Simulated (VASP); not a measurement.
# Mo (Im-3m) in VASP: single point with PBE

Aim: the single point of Mo with PBE.

Everything below comes from runs of VASP 6.6.1. Logs are shortened: lines on timing, memory, paths and dates and some standing lists are left out, and cuts for length are marked.

### Step 1. The cell of the first run

It takes space group Im-3m (No. 229, cubic). Conventional cell: a = 3.160 Å, b = 3.160 Å, c = 3.160 Å, α = 90.00°, β = 90.00°, γ = 90.00°. Within 3.6 Å of Mo (site symmetry m-3m) lie 14 Mo at 2.74 to 3.16 Å.

### Step 2. Single point, PBE

Input file POSCAR:

```
Mo
1.0
   -1.5802206766      1.5802206766      1.5802206766
    1.5802206766     -1.5802206766      1.5802206766
    1.5802206766      1.5802206766     -1.5802206766
Mo
1
Direct
    0.0000000000      0.0000000000      0.0000000000
```

Input file INCAR.step1:

```
ALGO = Normal ; EDIFF = 1E-6
ENCUT = 400 ; GGA = PE
GGA_COMPAT = False ; ISIF = 2
ISMEAR = 0 ; LASPH = True
LCHARG = True ; LMAXMIX = 4
LORBIT = 11 ; LREAL = False
LWAVE = False ; NBANDS = 13
NEDOS = 2001 ; NELM = 120
PREC = Accurate ; SIGMA = 0.1
```

Input file KPOINTS.step1:

```
k-points
0
Gamma
  18 18 18
```

Input file INCAR.step2:

```
ALGO = Normal ; EDIFF = 1E-6
ENCUT = 400 ; GGA = PE
GGA_COMPAT = False ; ICHARG = 11
ISIF = 2 ; ISMEAR = -5
LASPH = True ; LCHARG = False
LMAXMIX = 4 ; LORBIT = 11
LREAL = False ; LWAVE = False
NBANDS = 13 ; NEDOS = 1001
NELM = 120 ; PREC = Accurate
SIGMA = 0.1
```

Input file KPOINTS.step2:

```
k-points
0
Gamma
  27 27 27
```

Potentials or basis: VASP PAW PBE potentials, release 64 (Mo_sv).

On the command line:

```console
> cat potpaw_PBE.64/Mo_sv/POTCAR > POTCAR
> cp INCAR.step1 INCAR
> cp KPOINTS.step1 KPOINTS
> mpirun -np 1 vasp_std > vasp.out
> cp INCAR.step2 INCAR
> cp KPOINTS.step2 KPOINTS
> mpirun -np 1 vasp_std > vasp.out
```

OUTCAR:

```text
EDIFF = 1E-6
   ENCUT = 400
   GGA = PE
   ICHARG = 11
   ISIF = 2
   ISMEAR = -5
   LASPH = True
   LORBIT = 11
   LREAL = False
   NELM = 120
   PREC = Accurate

 ion  position               nearest neighbor table
   1  0.000  0.000  0.000-

  LATTYP: Found a body centered cubic cell.
 ALAT       =     3.1604413532

  Lattice vectors:

 A1 = (  -1.5802206766,   1.5802206766,   1.5802206766)
 A2 = (   1.5802206766,  -1.5802206766,   1.5802206766)
 A3 = (   1.5802206766,   1.5802206766,  -1.5802206766)

Analysis of symmetry for initial positions (statically):
=====================================================================
 Subroutine PRICEL returns:
 Original cell was already a primitive cell.

 Routine SETGRP: Setting up the symmetry group for a
 body centered cubic supercell.

 Subroutine GETGRP returns: Found 48 space group operations
 (whereof 48 operations were pure point group operations)
 out of a pool of 48 trial point group operations.

The static configuration has the point symmetry O_h .

Analysis of symmetry for dynamics (positions and initial velocities):
=====================================================================
 Subroutine PRICEL returns:
 Original cell was already a primitive cell.

 Routine SETGRP: Setting up the symmetry group for a
 body centered cubic supercell.

 Subroutine GETGRP returns: Found 48 space group operations
 (whereof 48 operations were pure point group operations)
 out of a pool of 48 trial point group operations.

The dynamic configuration has the point symmetry O_h .

 Subroutine INISYM returns: Found 48 space group operations
 (whereof 48 operations are pure point group operations),
 and found     1 'primitive' translations

----------------------------------------------------------------------------------------

                                     Primitive cell

  volume of cell :      15.7839

  direct lattice vectors                    reciprocal lattice vectors
    -1.580220677  1.580220677  1.580220677     0.000000000  0.316411503  0.316411503
     1.580220677 -1.580220677  1.580220677     0.316411503  0.000000000  0.316411503
     1.580220677  1.580220677 -1.580220677     0.316411503  0.316411503  0.000000000

  length of vectors
     2.737022499  2.737022499  2.737022499     0.447473439  0.447473439  0.447473439

  position of ions in fractional coordinates (direct lattice)
     0.000000000  0.000000000  0.000000000

  ion indices of the primitive-cell ions
   primitive index   ion index
                 1           1

----------------------------------------------------------------------------------------

 KPOINTS: k-points

Automatic generation of k-mesh.
 Grid dimensions read from file:
 generate k-points for:   27   27   27

 Generating k-lattice:

  Cartesian coordinates                     Fractional coordinates (reciprocal lattice)
     0.000000000  0.011718945  0.011718945     0.037037037  0.000000000  0.000000000
     0.011718945  0.000000000  0.011718945     0.000000000  0.037037037  0.000000000
     0.011718945  0.011718945  0.000000000     0.000000000  0.000000000  0.037037037

  Length of vectors
     0.016573090  0.016573090  0.016573090

  Shift w.r.t. Gamma in fractional coordinates (k-lattice)
     0.000000000  0.000000000  0.000000000

 TETIRR: Found  23679 inequivalent tetrahedra from   118098

 Subroutine IBZKPT returns following result:
 ===========================================

 Found    560 irreducible k-points:

 Following reciprocal coordinates:
            Coordinates               Weight
  0.000000  0.000000  0.000000      1.000000
  0.037037  0.000000  0.000000     12.000000
  0.074074  0.000000  0.000000     12.000000
  0.111111  0.000000  0.000000     12.000000
  0.148148  0.000000  0.000000     12.000000
  0.185185  0.000000  0.000000     12.000000
[... 16 lines left out ...]
  0.333333  0.037037 -0.000000     48.000000
  0.370370  0.037037  0.000000     48.000000
 [... further k-points ...]
   k-points           NKPTS =    560   k-points in BZ     NKDIM =    560   number of bands    NBANDS=     13
   number of dos      NEDOS =   1001   number of ions     NIONS =      1
   total plane-waves  NPLWV =   5832
   dimension x,y,z NGX =    18 NGY =   18 NGZ =   18
   dimension x,y,z NGXF=    36 NGYF=   36 NGZF=   36
   ions per type =               1
   NGX,Y,Z   is equivalent  to a cutoff of  10.93, 10.93, 10.93 a.u.
   NGXF,Y,Z  is equivalent  to a cutoff of  21.87, 21.87, 21.87 a.u.
 SYSTEM =  unknown system
   PREC   = accura    normal or accurate (medium, high low for compatibility)
   ISTART =      0    job   : 0-new  1-cont  2-samecut
   ICHARG =     11    charge: 1-file 2-atom 10-const
   ISPIN  =      1    spin polarized calculation?
   LNONCOLLINEAR =      F non collinear calculations
   LSORBIT =      F    spin-orbit coupling
   LASPH  =      T    aspherical Exc in radial PAW
   ENCUT  =  400.0 eV  29.40 Ry    5.42 a.u.   4.46  4.46  4.46*2*pi/ulx,y,z
   NELM   =    120;   NELMIN=  2; NELMDL=  0     # of ELM steps
   EDIFF  = 0.1E-05   stopping-criterion for ELM
   LREAL  =      F    real-space projection
   EDIFFG = 0.1E-04   stopping-criterion for IOM
   NSW    =      0    number of steps for IOM
   IBRION =     -1    ionic relax: 0-MD 1-quasi-New 2-CG
   NFREE  =      0    steps in history (QN), initial steepest desc. (CG)
   ISIF   =      2    stress and relaxation
   ISYM   =      2    0-nonsym 1-usesym 2-fastsym
   POTIM  = 0.5000    time-step for ionic-motion
   TEBEG  =    0.0;   TEEND  =   0.0 temperature during run
   PSTRESS=    0.0 pullay stress
   NELECT =      14.0000    total number of electrons
   NUPDOWN=      -1.0000    fix difference up-down
   EMIN   =  10.00;   EMAX   =-10.00  energy-range for DOS
   EFERMI =   0.00;   METHOD = LEGACY
   ISMEAR =    -5;   SIGMA  =   0.10  broadening in eV -4-tet -1-fermi 0-gaus
   EFERMI_NEDOS =   21; number of points for ismear=-14 and -15
   IALGO  =     38    algorithm
   IMIX   =      4    mixing-type and parameters
     AMIX     =   0.40;   BMIX     =  1.00
     AMIX_MAG =   1.60;   BMIX_MAG =  1.00
  volume/ion in A,a.u.               =      15.78       106.51
  Fermi-wavevector in a.u.,A,eV,Ry     =   1.572943  2.972432 33.662869  2.474151
  Thomas-Fermi vector in A             =   2.674302
   LORBIT       =     11    0 simple, 1 ext, 2 COOP (PROOUT), +10 PAW based schemes
   GGA     = PE    functional components
   LHFCALC =     F    Hartree Fock is set to
   AEXX    =    0.0000 exact exchange contribution
   IVDW    =     0    specifies the selected vdW correction
   LEPSILON=     F    determine dielectric tensor
   LRPA    =     F    only Hartree local field effects (RPA)
 non-spin polarized calculation
 Fermi weights with tetrahedron method with Bloechl corrections
  energy-cutoff  :      400.00
  volume of cell :       15.78
 maximum number of plane-waves:       321
 NGX is ok and might be reduce to    18

 number of electron      14.0000004 magnetization

 Free energy of the ion-electron system (eV)
  ---------------------------------------------------
  ext. energy  EPLUGINS =         0.00000000
  ---------------------------------------------------
  free energy    TOTEN  =       -10.93364910 eV

  energy without entropy =      -10.93364910  energy(sigma->0) =      -10.93364910

 E-fermi :  12.4606     XC(G=0): -13.3358

 val. band max:       12.4953526808   @ k =   0.4074   0.1111   0.0741
 cond. band min:      12.4393451434   @ k =  -0.2593   0.3704   0.1481
 fundamental gap:     -0.0560075375
 Fermi energy:        12.4606050193

 k-point     1 :       0.0000    0.0000    0.0000
  band No.  band energies     occupation
      1     -48.8361      2.00000
      2     -22.1285      2.00000
      3     -22.1285      2.00000
      4     -22.1285      2.00000
      5       5.2350      2.00000
      6      11.0932      2.00000
      7      11.0932      2.00000
      8      11.0932      2.00000
      9      14.0832      0.00000
     10      14.0832      0.00000
     11      27.2563      0.00000
     12      27.2563      0.00000
     13      27.2563      0.00000

 k-point     2 :       0.0370    0.0000    0.0000
  band No.  band energies     occupation
      1     -48.8328      2.00000
      2     -22.1481      2.00000
      3     -22.1345      2.00000
      4     -22.1286      2.00000
      5       5.2957      2.00000
      6      11.0588      2.00000
      7      11.0882      2.00000
      8      11.1495      2.00000
      9      14.0306      0.00000
     10      14.0840      0.00000
     11      27.3028      0.00000
     12      27.3581      0.00000
     13      27.3775      0.00000

 k-point     3 :       0.0741    0.0000    0.0000
  band No.  band energies     occupation
      1     -48.8229      2.00000
      2     -22.2042      2.00000
      3     -22.1518      2.00000
      4     -22.1284      2.00000
      5       5.4741      2.00000
      6      10.9595      2.00000
      7      11.0698      2.00000
      8      11.3182      2.00000
      9      13.8924      0.00000
     10      14.0879      0.00000
     11      27.4306      0.00000
     12      27.6600      0.00000
     13      27.7137      0.00000

 k-point     4 :       0.1111    0.0000    0.0000
  band No.  band energies     occupation
      1     -48.8069      2.00000
      2     -22.2960      2.00000
      3     -22.1802      2.00000
      4     -22.1288      2.00000
      5       5.7586      2.00000
      6      10.8046      2.00000
      7      11.0278      2.00000
      8      11.5950      2.00000
      9      13.7184      0.00000
     10      14.0967      0.00000
     11      27.6009      0.00000
     12      28.1504      0.00000
     13      28.1825      0.00000

 k-point     5 :       0.1481    0.0000    0.0000
  band No.  band energies     occupation
      1     -48.7857      2.00000
      2     -22.4161      2.00000
      3     -22.2174      2.00000
      4     -22.1296      2.00000
      5       6.1269      2.00000
      6      10.6081      2.00000
      7      10.9570      2.00000
      8      11.9752      2.04014
      9      13.5699      0.00000
     10      14.1149      0.00000
     11      27.7407      0.00000
     12      28.6483      0.00000
     13      28.8128      0.00000
[... 257 lines left out ...]
 k-point    22 :       0.2963    0.0370    0.0000
  band No.  band energies     occupation
      1     -48.6581      2.00000
      2     -23.0949      2.00000
      3     -22.4354      2.00000
      4     -22.1425      2.00000
      5       7.5051      2.00000
      6       9.6093      2.00000
      7      11.3704      2.00000
      8      13.7469      0.00000
      9      14.4372      0.00000
     10      14.7715      0.00000
     11      26.2464      0.00000
     12      27.1749      0.00000
     13      33.0643      0.00000

 k-point    23 :       0.3333    0.0370   -0.0000
  band No.  band energies     occupation
      1     -48.6324      2.00000
      2     -23.2245      2.00000
      3     -22.4791      2.00000
      4     -22.1437      2.00000
      5       7.4760      2.00000
      6       9.4319      2.00000
      7      11.9204      2.03839
      8      13.9160      0.00000
      9      14.5338      0.00000
     10      15.4783      0.00000
     11      25.6519      0.00000
     12      26.2678      0.00000
     13      32.3410      0.00000

 k-point    24 :       0.3704    0.0370    0.0000
  band No.  band energies     occupation
      1     -48.6107      2.00000
      2     -23.3324      2.00000
      3     -22.5156      2.00000
      4     -22.1447      2.00000
      5       7.3910      2.00000
      6       9.2882      2.00000
      7      12.5321      0.94848
      8      14.0626      0.00000
      9      14.6406      0.00000
     10      16.1443      0.00000
     11      25.1167      0.00000
     12      25.4105      0.00000
     13      31.2469      0.00000

 [... further k-points ...]

------------------------ aborting loop because EDIFF is reached ----------------------------------------

  FORCE on cell =-STRESS in cart. coord.  units (eV):
  Direction    XX          YY          ZZ          XY          YZ          ZX
  --------------------------------------------------------------------------------------
  -------------------------------------------------------------------------------------
  Total       -0.0659198     -0.0659198     -0.0659198     -0.0000000     -0.0000000     -0.0000000
  in kB       -6.6913436     -6.6913436     -6.6913436     -0.0000000     -0.0000000     -0.0000000
  external PRESSURE =      -6.6913436 kB  Pullay stress =       0.0000000 kB

 VOLUME and BASIS-vectors are now :
 -----------------------------------------------------------------------------
  energy-cutoff  :      400.00
  volume of cell :       15.78
      direct lattice vectors                 reciprocal lattice vectors
    -1.580220677  1.580220677  1.580220677     0.000000000  0.316411503  0.316411503
     1.580220677 -1.580220677  1.580220677     0.316411503  0.000000000  0.316411503
     1.580220677  1.580220677 -1.580220677     0.316411503  0.316411503  0.000000000

 POSITION                                       TOTAL-FORCE (eV/Angst)
 -----------------------------------------------------------------------------------
      0.00000      0.00000      0.00000        -0.000000      0.000000     -0.000000
 -----------------------------------------------------------------------------------
    total drift:                                0.000000      0.000000     -0.000000

  FREE ENERGIE OF THE ION-ELECTRON SYSTEM (eV)
  ---------------------------------------------------
  free  energy   TOTEN  =       -10.9336490958 eV

  energy  without entropy=      -10.9336490958  energy(sigma->0) =      -10.93364910

 total charge

# of ion       s       p       d       tot
------------------------------------------
    1        2.379   6.205   3.893  12.477
```

It took 72 s on 1 thread of Intel Xeon (Emerald Rapids), shared host; peak memory 0.23 GiB.

Results:

```yaml
Valence_electrons_inside_the_program's_atomic_spheres: Mo 12.48
```

Levels at points of the mesh, in eV from the Fermi level:
| k point | band 3 | band 4 | band 5 | band 6 | band 7 | band 8 | band 9 | band 10 | band 11 | band 12 |
| --- | --- | --- | --- | --- | --- | --- | --- | --- | --- | --- |
| (0.00, 0.00, 0.00) | -34.59 | -34.59 | -7.23 | -1.37 | -1.37 | -1.37 | 1.62 | 1.62 | 14.80 | 14.80 |
